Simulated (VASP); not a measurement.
# Zn2InO (P-4m2) in VASP: further runs, part 2 of 3

VASP 6.6.1.

## 3. Relaxation of cell and atoms, PBE

This run uses another cell than the first one, of 17.53 Å³/atom.

INCAR reads:

```
SYSTEM = Zn2InO
PREC = Accurate ; ENCUT = 600
EDIFF = 1E-6 ; ISMEAR = 0
SIGMA = 0.1 ; LREAL = .FALSE.
LASPH = .TRUE. ; NELM = 100
ALGO = Normal ; ISIF = 3
LWAVE = .FALSE. ; LCHARG = .FALSE.
GGA = PE ; IBRION = 2
NSW = 90 ; EDIFFG = -0.04
```

KPOINTS reads:

```
regular mesh
0
G
  6 6 4
  0 0 0
```

POSCAR reads:

```
Zn2InO
1.0
    3.2022355547      0.0000000000      0.0000000000
    0.0000000000      3.2022355547      0.0000000000
    0.0000000000      0.0000000000      6.8395381746
Zn In O
2 1 1
Direct
    0.5000000000      0.0000000000      0.8248372662
    0.0000000000      0.5000000000      0.1751627338
    0.5000000000      0.5000000000      0.5000000000
    0.0000000000      0.0000000000      0.0000000000
```

Potentials or basis: VASP PAW PBE potentials, release 64 (Zn, In_d, O).

Run with:

```console
> cat potpaw_PBE.64/Zn/POTCAR potpaw_PBE.64/In_d/POTCAR potpaw_PBE.64/O/POTCAR > POTCAR
> mpirun -np 1 vasp_std > vasp.out
```

OUTCAR:

```text
SYSTEM = Zn2InO
   PREC = Accurate
   ENCUT = 600
   EDIFF = 1E-6
   ISMEAR = 0
   LREAL = .FALSE.
   LASPH = .TRUE.
   NELM = 100
   ISIF = 3
   GGA = PE
   IBRION = 2
   NSW = 90
   EDIFFG = -0.04

 ion  position               nearest neighbor table
   1  0.500  0.000  0.825-   4 2.00   4 2.00   3 2.74   3 2.74
   2  0.000  0.500  0.175-   4 2.00   4 2.00   3 2.74   3 2.74
   3  0.500  0.500  0.500-   1 2.74   2 2.74   1 2.74   2 2.74
   4  0.000  0.000  0.000-   1 2.00   2 2.00   2 2.00   1 2.00

  LATTYP: Found a simple tetragonal cell.
 ALAT       =     3.2022355547
 C/A-ratio  =     2.1358635421

  Lattice vectors:

 A1 = (   3.2022355547,   0.0000000000,   0.0000000000)
 A2 = (   0.0000000000,   3.2022355547,   0.0000000000)
 A3 = (   0.0000000000,   0.0000000000,   6.8395381746)

Analysis of symmetry for initial positions (statically):
=====================================================================
 Subroutine PRICEL returns:
 Original cell was already a primitive cell.

 Routine SETGRP: Setting up the symmetry group for a
 simple tetragonal supercell.

 Subroutine GETGRP returns: Found  8 space group operations
 (whereof  8 operations were pure point group operations)
 out of a pool of 16 trial point group operations.

The static configuration has the point symmetry D_2d.

Analysis of symmetry for dynamics (positions and initial velocities):
=====================================================================
 Subroutine PRICEL returns:
 Original cell was already a primitive cell.

 Routine SETGRP: Setting up the symmetry group for a
 simple tetragonal supercell.

 Subroutine GETGRP returns: Found  8 space group operations
 (whereof  8 operations were pure point group operations)
 out of a pool of 16 trial point group operations.

The dynamic configuration has the point symmetry D_2d.

 Subroutine INISYM returns: Found  8 space group operations
 (whereof  8 operations are pure point group operations),
 and found     1 'primitive' translations

----------------------------------------------------------------------------------------

                                     Primitive cell

  volume of cell :      70.1348

  direct lattice vectors                    reciprocal lattice vectors
     3.202235555  0.000000000  0.000000000     0.312281837  0.000000000  0.000000000
     0.000000000  3.202235555  0.000000000     0.000000000  0.312281837  0.000000000
     0.000000000  0.000000000  6.839538175     0.000000000  0.000000000  0.146208702

  length of vectors
     3.202235555  3.202235555  6.839538175     0.312281837  0.312281837  0.146208702

  position of ions in fractional coordinates (direct lattice)
     0.500000000  0.000000000  0.824837266
     0.000000000  0.500000000  0.175162734
     0.500000000  0.500000000  0.500000000
     0.000000000  0.000000000  0.000000000

  ion indices of the primitive-cell ions
   primitive index   ion index
                 1           1
                 2           2
                 3           3
                 4           4

[... 25 lines left out ...]

 Following reciprocal coordinates:
            Coordinates               Weight
  0.000000  0.000000  0.000000      1.000000
  0.166667  0.000000  0.000000      4.000000
  0.333333  0.000000  0.000000      4.000000
  0.500000  0.000000  0.000000      2.000000
  0.166667  0.166667  0.000000      4.000000
  0.333333  0.166667  0.000000      8.000000
[... 16 lines left out ...]
  0.333333  0.000000  0.500000      4.000000
  0.500000  0.000000  0.500000      2.000000
 [... further k-points ...]
   k-points           NKPTS =     30   k-points in BZ     NKDIM =     30   number of bands    NBANDS=     25
   number of dos      NEDOS =    301   number of ions     NIONS =      4
   total plane-waves  NPLWV =  43904
   dimension x,y,z NGX =    28 NGY =   28 NGZ =   56
   dimension x,y,z NGXF=    56 NGYF=   56 NGZF=  112
   ions per type =               2   1   1
   NGX,Y,Z   is equivalent  to a cutoff of  14.54, 14.54, 13.61 a.u.
   NGXF,Y,Z  is equivalent  to a cutoff of  29.07, 29.07, 27.22 a.u.
 SYSTEM =  Zn2InO
   PREC   = accura    normal or accurate (medium, high low for compatibility)
   ISTART =      0    job   : 0-new  1-cont  2-samecut
   ICHARG =      2    charge: 1-file 2-atom 10-const
   ISPIN  =      1    spin polarized calculation?
   LNONCOLLINEAR =      F non collinear calculations
   LSORBIT =      F    spin-orbit coupling
   LASPH  =      T    aspherical Exc in radial PAW
   ENCUT  =  600.0 eV  44.10 Ry    6.64 a.u.   6.40  6.40 13.66*2*pi/ulx,y,z
   NELM   =    100;   NELMIN=  2; NELMDL= -5     # of ELM steps
   EDIFF  = 0.1E-05   stopping-criterion for ELM
   LREAL  =      F    real-space projection
   EDIFFG = -.4E-01   stopping-criterion for IOM
   NSW    =     90    number of steps for IOM
   IBRION =      2    ionic relax: 0-MD 1-quasi-New 2-CG
   NFREE  =      1    steps in history (QN), initial steepest desc. (CG)
   ISIF   =      3    stress and relaxation
   ISYM   =      2    0-nonsym 1-usesym 2-fastsym
   POTIM  = 0.5000    time-step for ionic-motion
   TEBEG  =    0.0;   TEEND  =   0.0 temperature during run
   PSTRESS=    0.0 pullay stress
   NELECT =      43.0000    total number of electrons
   NUPDOWN=      -1.0000    fix difference up-down
   EMIN   =  10.00;   EMAX   =-10.00  energy-range for DOS
   EFERMI =   0.00;   METHOD = LEGACY
   ISMEAR =     0;   SIGMA  =   0.10  broadening in eV -4-tet -1-fermi 0-gaus
   EFERMI_NEDOS =   21; number of points for ismear=-14 and -15
   IALGO  =     38    algorithm
   IMIX   =      4    mixing-type and parameters
     AMIX     =   0.40;   BMIX     =  1.00
     AMIX_MAG =   1.60;   BMIX_MAG =  1.00
  volume/ion in A,a.u.               =      17.53       118.32
  Fermi-wavevector in a.u.,A,eV,Ry     =   1.390763  2.628161 26.316694  1.934222
  Thomas-Fermi vector in A             =   2.514667
   LORBIT       =      0    0 simple, 1 ext, 2 COOP (PROOUT), +10 PAW based schemes
   GGA     = PE    functional components
   LHFCALC =     F    Hartree Fock is set to
   AEXX    =    0.0000 exact exchange contribution
   IVDW    =     0    specifies the selected vdW correction
   LEPSILON=     F    determine dielectric tensor
   LRPA    =     F    only Hartree local field effects (RPA)
 conjugate gradient relaxation of ions
 non-spin polarized calculation
 Gauss-broadening in eV      SIGMA  =   0.10
  energy-cutoff  :      600.00
  volume of cell :       70.13
 maximum number of plane-waves:      2360
 NGX is ok and might be reduce to    28
   NGX = 13   NGY = 13   NGZ = 27

--------------------------------------- Ionic step        1  -------------------------------------------

 number of electron      42.9999982 magnetization

 Free energy of the ion-electron system (eV)
  ---------------------------------------------------
  ext. energy  EPLUGINS =         0.00000000
  ---------------------------------------------------
  free energy    TOTEN  =       -11.98439725 eV

  energy without entropy =      -11.97324487  energy(sigma->0) =      -11.97882106

------------------------ aborting loop because EDIFF is reached ----------------------------------------

  FORCE on cell =-STRESS in cart. coord.  units (eV):
  Direction    XX          YY          ZZ          XY          YZ          ZX
  --------------------------------------------------------------------------------------
  -------------------------------------------------------------------------------------
  Total        0.4779495      0.4779495      0.2995060      0.0000000      0.0000000      0.0000000
  in kB       10.9184069     10.9184069      6.8419961      0.0000000      0.0000000      0.0000000
  external PRESSURE =       9.5596033 kB  Pullay stress =       0.0000000 kB
[... 101 lines left out ...]
--------------------------------------- Ionic step        4  -------------------------------------------

 number of electron      42.9999979 magnetization

 Free energy of the ion-electron system (eV)
  ---------------------------------------------------
  ext. energy  EPLUGINS =         0.00000000
  ---------------------------------------------------
  free energy    TOTEN  =       -11.98935728 eV

  energy without entropy =      -11.97843706  energy(sigma->0) =      -11.98389717

 E-fermi :   3.9040     XC(G=0): -10.3315

 val. band max:        3.8927245901   @ k =   0.3333   0.1667   0.0000
 cond. band min:       3.9145165112   @ k =   0.3333   0.1667   0.5000
 fundamental gap:      0.0217919210
 Fermi energy:         3.9040166934

 k-point     1 :       0.0000    0.0000    0.0000
  band No.  band energies     occupation
      1     -15.2039      2.00000
      2     -10.8388      2.00000
      3     -10.5801      2.00000
      4     -10.3958      2.00000
      5     -10.3958      2.00000
      6     -10.3516      2.00000
[... 661 lines left out ...]
     24       7.2043      0.00000
     25       9.8226      0.00000

 [... further k-points ...]
[... 5 lines left out ...]
  --------------------------------------------------------------------------------------
  -------------------------------------------------------------------------------------
  Total        0.0138741      0.0138741     -0.1099048      0.0000000      0.0000000      0.0000000
  in kB        0.3132760      0.3132760     -2.4816388      0.0000000      0.0000000      0.0000000
  external PRESSURE =      -0.6183623 kB  Pullay stress =       0.0000000 kB
[... 19 lines left out ...]
  FREE ENERGIE OF THE ION-ELECTRON SYSTEM (eV)
  ---------------------------------------------------
  free  energy   TOTEN  =       -11.9893572758 eV

  energy  without entropy=      -11.9784370644  energy(sigma->0) =      -11.98389717

 reached required accuracy - stopping structural energy minimisation
```

CONTCAR:

```text
Zn2InO
   1.00000000000000
     3.2196932084747547    0.0000000000000000    0.0000000000000000
     0.0000000000000000    3.2196932084747547    0.0000000000000000
     0.0000000000000000    0.0000000000000000    6.8447814793553361
  Zn              In              O
     2     1     1
Direct
     0.5000000000000000    0.0000000000000000    0.8232558010307347
     0.0000000000000000    0.5000000000000000    0.1767441989692653
     0.5000000000000000    0.5000000000000000    0.5000000000000000
     0.0000000000000000    1.0000000000000000    1.0000000000000000

  0.00000000E+00  0.00000000E+00  0.00000000E+00
  0.00000000E+00  0.00000000E+00  0.00000000E+00
  0.00000000E+00  0.00000000E+00  0.00000000E+00
  0.00000000E+00  0.00000000E+00  0.00000000E+00
```

Wall time 88 s (1 thread of AMD EPYC 9R45 (Zen 5), shared host); peak memory 0.22 GiB.

Results:

```
Free energy                           : -11.9894 eV
Relaxed volume                        : 17.74 Å³/atom
Relaxed cell                          : a = 3.220 Å, b = 3.220 Å, c = 6.845 Å, α = 90.00°, β = 90.00°, γ = 90.00°
Space group after relaxing (to 0.1 Å) : P-4m2 (No. 115)
Energy gained by relaxing             : 1.2 meV/atom
Ionic steps                           : 4
Pressure after relaxing               : -0.1 GPa
Largest force after relaxing          : 0.022 eV/Å
Band gap on the k mesh                : zero (an odd number of electrons rules out a gap without spin polarisation)
```

Forces in eV/Å, atoms in the order of the input:
```
Zn   0.000  0.000 -0.022
Zn   0.000  0.000  0.022
In   0.000  0.000  0.000
O    0.000  0.000  0.000
```

The path:
```
step  energy change (eV)  largest force (eV/Å)  pressure (GPa)  volume (Å³)
   1              0.0000                0.1904            0.96        70.13
   2             -0.0043                0.0241           -0.34        71.20
   3             -0.0044                0.0449           -0.17        71.06
   4             -0.0050                0.0222           -0.06        70.96
```

Final structure:
```cif
data_structure
_symmetry_space_group_name_H-M 'P 1'
_symmetry_Int_Tables_number 1
_cell_length_a 3.2197
_cell_length_b 3.2197
_cell_length_c 6.8448
_cell_angle_alpha 90.000
_cell_angle_beta 90.000
_cell_angle_gamma 90.000
_cell_volume 70.96
loop_
_atom_site_label
_atom_site_type_symbol
_atom_site_fract_x
_atom_site_fract_y
_atom_site_fract_z
_atom_site_occupancy
Zn1 Zn 0.50000 0.00000 0.82326 1
Zn2 Zn 0.00000 0.50000 0.17674 1
In1 In 0.50000 0.50000 0.50000 1
O1 O 0.00000 0.00000 0.00000 1
```

Caveat: spin-orbit coupling is left out, which moves the levels of the heavy elements.

## 4. Single point, PBE (15.48 Å³/atom)

This run uses another cell than the first one, of 15.48 Å³/atom.

INCAR reads:

```
SYSTEM = Zn2InO
ALGO = Normal
EDIFF = 1E-6
ENCUT = 520
GGA = PE
ISIF = 2
ISMEAR = 0
LASPH = .TRUE.
LCHARG = .FALSE.
LREAL = .FALSE.
LWAVE = .FALSE.
NBANDS = 30
NELM = 60
PREC = Accurate
SIGMA = 0.1
```

KPOINTS reads:

```
k-points
0
G
  14 14 8
  0 0 0
```

POSCAR reads:

```
Zn2InO
1.0
    3.0234253177      0.0000000000      0.0000000000
    0.0000000000      3.0234253177      0.0000000000
    0.0000000000      0.0000000000      6.7733358170
Zn In O
2 1 1
Direct
    0.5000000000      0.0000000000      0.8173609396
    0.0000000000      0.5000000000      0.1826390604
    0.5000000000      0.5000000000      0.5000000000
    0.0000000000      0.0000000000      0.0000000000
```

Potentials or basis: VASP PAW PBE potentials, release 64 (Zn, In_d, O).

Run with:

```console
> cat potpaw_PBE.64/Zn/POTCAR potpaw_PBE.64/In_d/POTCAR potpaw_PBE.64/O/POTCAR > POTCAR
> mpirun -np 1 vasp_std > vasp.out
```

OUTCAR:

```text
SYSTEM = Zn2InO
   EDIFF = 1E-6
   ENCUT = 520
   GGA = PE
   ISIF = 2
   ISMEAR = 0
   LASPH = .TRUE.
   LREAL = .FALSE.
   NELM = 60
   PREC = Accurate

 ion  position               nearest neighbor table
   1  0.500  0.000  0.817-   4 1.95   4 1.95   3 2.63   3 2.63
   2  0.000  0.500  0.183-   4 1.95   4 1.95   3 2.63   3 2.63
   3  0.500  0.500  0.500-   1 2.63   2 2.63   1 2.63   2 2.63
   4  0.000  0.000  0.000-   1 1.95   2 1.95   2 1.95   1 1.95

[... 993 lines left out ...]
  Direction    XX          YY          ZZ          XY          YZ          ZX
  --------------------------------------------------------------------------------------
  -------------------------------------------------------------------------------------
  Total        4.1946823      4.1946823      4.2638596      0.0000000      0.0000000      0.0000000
  in kB      108.5446827    108.5446827    110.3347666      0.0000000      0.0000000      0.0000000
  external PRESSURE =     109.1413773 kB  Pullay stress =       0.0000000 kB

 VOLUME and BASIS-vectors are now :
 -----------------------------------------------------------------------------
  energy-cutoff  :      520.00
  volume of cell :       61.92
      direct lattice vectors                 reciprocal lattice vectors
     3.023425318  0.000000000  0.000000000     0.330750687  0.000000000  0.000000000
     0.000000000  3.023425318  0.000000000     0.000000000  0.330750687  0.000000000
     0.000000000  0.000000000  6.773335817     0.000000000  0.000000000  0.147637741

 POSITION                                       TOTAL-FORCE (eV/Angst)
 -----------------------------------------------------------------------------------
      1.51171      0.00000      5.53626        -0.000000      0.000000     -0.080169
      0.00000      1.51171      1.23708         0.000000      0.000000      0.080169
      1.51171      1.51171      3.38667         0.000000     -0.000000      0.000000
      0.00000      0.00000      0.00000         0.000000      0.000000      0.000000
 -----------------------------------------------------------------------------------
    total drift:                                0.000000      0.000000      0.000000

  FREE ENERGIE OF THE ION-ELECTRON SYSTEM (eV)
  ---------------------------------------------------
  free  energy   TOTEN  =       -11.8089904415 eV

  energy  without entropy=      -11.8049736432  energy(sigma->0) =      -11.80698204
```

OSZICAR:

```text
N       E                     dE             d eps       ncg     rms          rms(c)
DAV:   1     0.341167878984E+03    0.34117E+03   -0.20390E+04 10832   0.212E+03
DAV:   2     0.230049418051E+02   -0.31816E+03   -0.30262E+03 10886   0.436E+02
DAV:   3    -0.125827996538E+02   -0.35588E+02   -0.35055E+02 12266   0.147E+02
DAV:   4    -0.137028034463E+02   -0.11200E+01   -0.11177E+01 12200   0.260E+01
DAV:   5    -0.137273771878E+02   -0.24574E-01   -0.24572E-01 14784   0.395E+00    0.115E+01
DAV:   6    -0.117661132362E+02    0.19613E+01   -0.60217E+00 19026   0.424E+01    0.705E+00
DAV:   7    -0.118373971483E+02   -0.71284E-01   -0.19263E+00 11342   0.102E+01    0.414E+00
DAV:   8    -0.118324811295E+02    0.49160E-02   -0.42068E-01 15658   0.464E+00    0.143E+00
DAV:   9    -0.118070628874E+02    0.25418E-01   -0.11290E-01 17010   0.359E+00    0.190E-01
DAV:  10    -0.118090309362E+02   -0.19680E-02   -0.20519E-02 11244   0.815E-01    0.136E-01
DAV:  11    -0.118089974582E+02    0.33478E-04   -0.12241E-03 17826   0.306E-01    0.578E-02
DAV:  12    -0.118089861588E+02    0.11299E-04   -0.19558E-04 13944   0.139E-01    0.213E-02
DAV:  13    -0.118089911664E+02   -0.50076E-05   -0.21221E-05 12096   0.422E-02    0.705E-03
DAV:  14    -0.118089904415E+02    0.72492E-06   -0.24507E-06  9760   0.186E-02
   1 F= -.11808990E+02 E0= -.11806982E+02  d E =-.401680E-02
```

stdout:

```text
POSCAR found type information on POSCAR ZnInO
 POSCAR found :  3 types and       4 ions
 scaLAPACK will be used
 LDA part: xc-table for (Slater+PW92), standard interpolation
 POSCAR, INCAR and KPOINTS ok, starting setup
 FFT: planning ... GRIDC
 FFT: planning ... GRID_SOFT
 FFT: planning ... GRID
 WAVECAR not read
 entering main loop
```

It took 2.4 min on 1 thread of AMD EPYC 9R45 (Zen 5), shared host; peak memory 0.39 GiB.

What came out:

```yaml
Free_energy: -11.8090 eV
Pressure: 10.9 GPa
Largest_force: 0.080 eV/Å
Band_gap_on_the_k_mesh: zero (an odd number of electrons rules out a gap without spin polarisation)
```

Forces on the atoms (eV/Å):
```
Zn   0.000  0.000 -0.080
Zn   0.000  0.000  0.080
In   0.000  0.000  0.000
O    0.000  0.000  0.000
```

Caveat: the cell stands under pressure; spin-orbit coupling is left out, which moves the levels of the heavy elements.

(Continued in part 3 of 3.)

The gap in the log of VASP goes by the Fermi energy; the results here count the filled bands.